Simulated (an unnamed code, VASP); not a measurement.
## One calculation of Zn, two programs

INCAR

```
ALGO = Fast ; EDIFF = 1E-6
ENCUT = 520 ; GGA = PS
ISIF = 2 ; ISMEAR = 0
LASPH = True ; LCHARG = False
LREAL = False ; LWAVE = False
NBANDS = 19 ; NELM = 60
PREC = Accurate ; SIGMA = 0.15
```

KPOINTS

```
k-points
0
Gamma
  24 24 10
```

Contents of POSCAR:

```
Zn
1.0
    2.6248260824      0.0000000000      0.0000000000
   -1.3124130412      2.2731660679      0.0000000000
    0.0000000000      0.0000000000      5.0209005000
Zn
2
Direct
    0.3333333333      0.6666666667      0.2500000000
    0.6666666667      0.3333333333      0.7500000000
```

Input for the unnamed code:

```yaml
crystal:
  lattice:
    - [2.6248260824, 0.0, 0.0]
    - [-1.3124130412, 2.2731660679, 0.0]
    - [0.0, 0.0, 5.0209005]
  atoms:
    - { symbol: Zn, position: [0.3333333333, 0.6666666667, 0.25] }
    - { symbol: Zn, position: [0.6666666667, 0.3333333333, 0.75] }
basis:
  ecutwfc: 420
kpoints:
  mp_grid: { grid: [24, 24, 10] }
hamiltonian:
  xc: pbesol
scf:
  occupations: { method: gaussian, width: 0.15 }
output:
  forces: true
  stress: true
  eigenvalues: true
```

Change from the starting cell: strain -0.015 along x and y, +0.015 along z, atoms carried along.

Alike in both runs: task single point; functional PBEsol; k mesh 24 × 24 × 10; occupations gaussian, width 0.15 eV; no spin polarisation.

|  | VASP | unnamed code |
| --- | --- | --- |
| version | VASP 6.6.1 | unnamed code |
| potentials or method | VASP PAW PBE potentials, release 64 (Zn) | scalar-relativistic, plane waves, PAW |
| plane-wave cutoff (eV) | 520 | 420 |
| valence electrons in the cell | 24 | 24 |

|  | VASP | unnamed code | unnamed code less VASP |
| --- | --- | --- | --- |
| gap on the k mesh at the Fermi level (eV) | none | none | - |
| pressure (GPa) | -3.0 | -3.7 | -0.70 |
| traceless stress, the component that is largest in VASP (GPa) | 0.25 | 0.42 | +0.170 |

VASP's potentials were made for PBE, not for PBEsol. A gap of «none» marks a metal or a gap that the smearing closes.

Run times:

- unnamed code: 9.4 s of wall time on 1 thread of an Arm Neoverse V1, started by `dft run input.yaml --threads 1 --pin off --max-ram 2560MiB --backend cpu --events-out ev --progress --plain --runs-dir out`.

Each time is that of a single run on a shared host, so it is rough. A run may also have computed things that aren't shown. The unnamed code was a development build.
